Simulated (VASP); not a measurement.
# AlSi16H7Cl3 in VASP: further runs, part 2 of 2

VASP 6.6.1. The steps go on from the part before.

## Step 4: Single point, LDA, collinear spin

File INCAR:

```
PREC = Accurate
ENCUT = 400
EDIFF = 1E-6
ISMEAR = 0
SIGMA = 0.05
LREAL = False
LASPH = True
NELM = 200
ALGO = Normal
ISIF = 2
LWAVE = False
LCHARG = False
ISPIN = 2
MAGMOM = 0 0 0 0 0 0 0 0 0 0 0 0 0 0 0 0 0 0 0 0.22 0 0 0 0 0 0 0
LORBIT = 11
NBANDS = 70
GGA_COMPAT = False
NELMDL = -8
```

File KPOINTS:

```
regular mesh
0
Gamma
  2 2 1
```

File POSCAR:

```
AlSi16H7Cl3
1.0
    7.6791800000      0.0000000000      0.0000000000
    3.8395900000      6.6503650000      0.0000000000
    0.0000000000      0.0000000000     17.8687650000
H Si Al Cl
7 16 1 3
Direct
    0.1666666792      0.1666666416      0.0559635767
    0.6666666792      0.1666666416      0.0559635767
    0.1666666416      0.6666667168      0.0559635767
    0.6666666416      0.6666667168      0.0559635767
    0.4994509628     -0.0035328888      0.4388002752
    0.0110740445      0.4958897745      0.4387135876
    0.4802564934      0.5206318751      0.4293034801
    0.1666666792      0.1666666416      0.1399088857
    0.6666666792      0.1666666416      0.1399088857
    0.1666666416      0.6666667168      0.1399088857
    0.6666666416      0.6666667168      0.1399088857
   -0.1664907994      0.3338691936      0.1807271515
    0.3339764724      0.3325710694      0.1804786173
   -0.1667695919      0.8330141278      0.1810477669
    0.3344804724      0.8328897737      0.1797907690
   -0.1532299404      0.3277144939      0.3110802006
    0.3366181049      0.3261829990      0.3107690990
   -0.1617964144      0.8303461539      0.3111896094
    0.3383970368      0.8345402094      0.3095188168
    0.0070297923     -0.0054024102      0.3473062632
    0.5072762857     -0.0046517748      0.3548077329
    0.0068259843      0.4992754533      0.3547435427
    0.5071048428      0.4948686275      0.3430380891
    0.6035513029      0.3848853409      0.5113093154
    0.8358699871      0.0852192323      0.4911988601
    0.7044999674      0.5808088729      0.5427375647
    0.3458433451      0.3935317836      0.5532294481
```

Potentials or basis: VASP PAW LDA potentials, release 64 (H, Si, Al, Cl).

On the command line:

```sh
$ cat potpaw_LDA.64/H/POTCAR potpaw_LDA.64/Si/POTCAR potpaw_LDA.64/Al/POTCAR potpaw_LDA.64/Cl/POTCAR > POTCAR
$ mpirun -np 1 vasp_std > vasp.out
```

OUTCAR:

```text
PREC = Accurate
   ENCUT = 400
   EDIFF = 1E-6
   ISMEAR = 0
   LREAL = False
   LASPH = True
   NELM = 200
   ISIF = 2
   ISPIN = 2
   LORBIT = 11
   NELMDL = -8

 ion  position               nearest neighbor table
   1  0.167  0.167  0.056-   8 1.50
   2  0.667  0.167  0.056-   9 1.50
   3  0.167  0.667  0.056-  10 1.50
   4  0.667  0.667  0.056-  11 1.50
   5  0.499  0.996  0.439-  21 1.50
   6  0.011  0.496  0.439-  22 1.50
   7  0.480  0.521  0.429-  23 1.55  24 1.77
   8  0.167  0.167  0.140-   1 1.50  15 2.33  13 2.33  12 2.33
   9  0.667  0.167  0.140-   2 1.50  13 2.33  14 2.34  12 2.34
  10  0.167  0.667  0.140-   3 1.50  15 2.33  14 2.34  13 2.34
  11  0.667  0.667  0.140-   4 1.50  15 2.32  12 2.33  14 2.33
  12  0.834  0.334  0.181-  11 2.33  16 2.33   8 2.33   9 2.34
  13  0.334  0.333  0.180-   9 2.33  17 2.33   8 2.33  10 2.34
  14  0.833  0.833  0.181-  18 2.33  11 2.33  10 2.34   9 2.34
[... 776 lines left out ...]
      1.98905      3.29785      7.83927        -0.014867      0.001550      0.020183
[... 19 lines left out ...]
      7.64005      3.86259      9.69805        -0.061432      0.020061      0.022028
      4.16679      2.61713      9.88553         0.022777      0.077625      0.000772
 -----------------------------------------------------------------------------------
    total drift:                               -0.000071      0.000237      0.000504

  FREE ENERGIE OF THE ION-ELECTRON SYSTEM (eV)
  ---------------------------------------------------
  free  energy   TOTEN  =      -132.1833631671 eV

  energy  without entropy=     -132.1830915951  energy(sigma->0) =     -132.18322738

 total charge

# of ion       s       p       d       tot
------------------------------------------
    1        0.541   0.014   0.000   0.555
    2        0.541   0.014   0.000   0.554
    3        0.541   0.014   0.000   0.554
    4        0.541   0.014   0.000   0.555
    5        0.533   0.014   0.000   0.547
    6        0.532   0.015   0.000   0.547
[... 19 lines left out ...]
   26        1.597   3.533   0.000   5.131
   27        1.597   3.533   0.000   5.130
--------------------------------------------------
tot         20.978  26.723   0.000  47.701

 magnetization (x)

# of ion       s       p       d       tot
------------------------------------------
    1        0.000   0.000   0.000   0.000
    2        0.000   0.000   0.000   0.000
    3        0.000   0.000   0.000   0.000
    4        0.006   0.000   0.000   0.006
    5       -0.000   0.000   0.000  -0.000
    6       -0.000   0.000   0.000  -0.000
[... 19 lines left out ...]
   26        0.000   0.001   0.000   0.001
   27        0.001   0.005   0.000   0.005
--------------------------------------------------
tot          0.080   0.288   0.000   0.369
```

OSZICAR:

```text
N       E                     dE             d eps       ncg     rms          rms(c)
DAV:   1     0.410366835283E+03    0.41037E+03   -0.28511E+04  1120   0.839E+02
DAV:   2    -0.796728458986E+02   -0.49004E+03   -0.46625E+03  1508   0.178E+02
[... 21 lines left out ...]
DAV:  24    -0.132183253413E+03   -0.95035E-04   -0.72483E-06  1432   0.637E-03    0.736E-03
DAV:  25    -0.132183322427E+03   -0.69015E-04   -0.32446E-06  1232   0.477E-03    0.524E-03
DAV:  26    -0.132183355557E+03   -0.33130E-04   -0.18868E-06  1160   0.277E-03    0.425E-03
DAV:  27    -0.132183360896E+03   -0.53390E-05   -0.79425E-07  1024   0.237E-03    0.127E-03
DAV:  28    -0.132183362517E+03   -0.16208E-05   -0.39757E-07   944   0.155E-03    0.258E-03
DAV:  29    -0.132183363167E+03   -0.64987E-06   -0.98436E-08   864   0.102E-03
   1 F= -.13218336E+03 E0= -.13218323E+03  d E =-.271572E-03  mag=     0.9975
```

stdout:

```text
POSCAR found type information on POSCAR H SiAlCl
 POSCAR found :  4 types and      27 ions
 scaLAPACK will be used
 -----------------------------------------------------------------------------
|                                                                             |
|                                                                             |
|     You have a (more or less) 'large supercell' and for larger cells it     |
|     might be more efficient to use real-space projection operators.         |
|     Therefore, try LREAL= Auto in the INCAR file.                           |
|     Mind: For very accurate calculation, you might also keep the            |
|     reciprocal projection scheme (i.e. LREAL=.FALSE.).                      |
|                                                                             |
 -----------------------------------------------------------------------------

 LDA part: xc-table for (Slater(with rela. corr.)+CA(PZ))
 , standard interpolation
 POSCAR, INCAR and KPOINTS ok, starting setup
 FFT: planning ... GRIDC
 FFT: planning ... GRID_SOFT
 FFT: planning ... GRID
 WAVECAR not read
 entering main loop
```

It took 32 min on 1 thread of Intel Xeon Platinum 8259CL at 2.50GHz (Skylake/Cascade Lake), shared host; peak memory 0.68 GiB.

Results:

```
Free energy                                           : -132.1834 eV
Largest force                                         : 0.209 eV/Å
Band gap on the k mesh                                : 0.19 eV (least direct gap 0.38 eV)
Net moment                                            : 1.00 μB per cell
Site moments                                          : H +0.00, +0.01, -0.00 (each value once); Si -0.00, +0.03, +0.01, +0.00, +0.02, +0.21 (each value once); Al +0.00; Cl +0.05, +0.00, +0.01 μB
Valence electrons inside the program's atomic spheres : H 0.56, 0.55, 0.59 (each value once); Si 1.74, 1.75, 1.73, 1.69, 1.71 (each value once); Al 0.77; Cl 5.12, 5.13 (each value once)
```

Forces on the atoms (eV/Å):
```
H    0.003  0.002 -0.084
H    0.024  0.000 -0.076
H    0.006 -0.016 -0.077
H    0.029 -0.028 -0.129
H    0.009  0.004  0.014
H   -0.015  0.002  0.020
H    0.001 -0.011 -0.021
Si  -0.015  0.001 -0.011
Si   0.057 -0.061  0.098
Si  -0.036  0.015  0.096
Si   0.087 -0.004 -0.190
Si  -0.009  0.004  0.008
Si  -0.004  0.009  0.008
Si  -0.004 -0.011 -0.002
Si  -0.004 -0.005 -0.005
Si  -0.005 -0.014  0.002
Si   0.003  0.002  0.003
Si   0.012  0.004  0.017
Si   0.001 -0.017  0.039
Si   0.024 -0.017 -0.001
Si  -0.016 -0.014 -0.004
Si  -0.003 -0.002  0.006
Si   0.002  0.013  0.025
Al  -0.043 -0.045  0.164
Cl  -0.065  0.091  0.078
Cl  -0.061  0.020  0.022
Cl   0.023  0.078  0.001
```

Levels at points of the mesh, in eV from the valence-band top:
Spin up:
| k point | band 45 | band 46 | band 47 | band 48 | band 49 | band 50 | band 51 | band 52 |
| --- | --- | --- | --- | --- | --- | --- | --- | --- |
| (0.00, 0.00, 0.00) | -1.45 | -0.80 | -0.80 | -0.19 | 0.36 | 0.51 | 0.52 | 1.06 |
| (0.50, 0.00, 0.00) | -2.33 | -1.57 | -1.53 | -0.02 | 0.90 | 1.20 | 1.68 | 1.84 |
| (0.50, 0.50, 0.00) | -2.26 | -1.60 | -1.52 | -0.01 | 0.94 | 1.04 | 1.70 | 1.86 |
| (0.00, 0.50, 0.00) | -2.31 | -1.57 | -1.53 | 0.00 | 0.88 | 1.11 | 1.75 | 1.84 |
Spin down:
```tsv
k point	band 44	band 45	band 46	band 47	band 48	band 49	band 50	band 51
(0.00, 0.00, 0.00)	-1.45	-1.42	-0.77	-0.76	0.19	0.39	0.54	0.57
(0.50, 0.00, 0.00)	-2.33	-2.28	-1.56	-1.48	0.39	0.92	1.29	1.70
(0.50, 0.50, 0.00)	-2.37	-2.23	-1.54	-1.51	0.41	1.01	1.06	1.73
(0.00, 0.50, 0.00)	-2.36	-2.28	-1.56	-1.48	0.41	0.90	1.19	1.77
```

Caveat: the k points lie up to 0.47 Å⁻¹ apart; there is no dipole correction, which matters where the two faces differ; semilocal functionals underestimate gaps, and a narrow one can read as zero.

## Step 5: Summary

```tsv
cell	gap on the mesh (eV)	moment (μB)	largest force (eV/Å)
as given, atomic positions A	none	0.00	0.22
as given, atomic positions B	none	0.00	0.24
as given, atomic positions C	0.19	1.00	0.21
```

Alike in all rows: task single point; level LDA; potentials or basis VASP PAW LDA potentials, release 64 (H, Si, Al, Cl); spin collinear; k mesh 2 × 2 × 1; cutoff (eV) 400; smearing gaussian 0.05 eV.

Caveats: all runs use coarse meshes; there is no dipole correction, which matters where the two faces differ; semilocal functionals underestimate gaps, and a narrow one can read as zero (at least some runs).

Absolute energies hang on the potentials; compare differences alone.
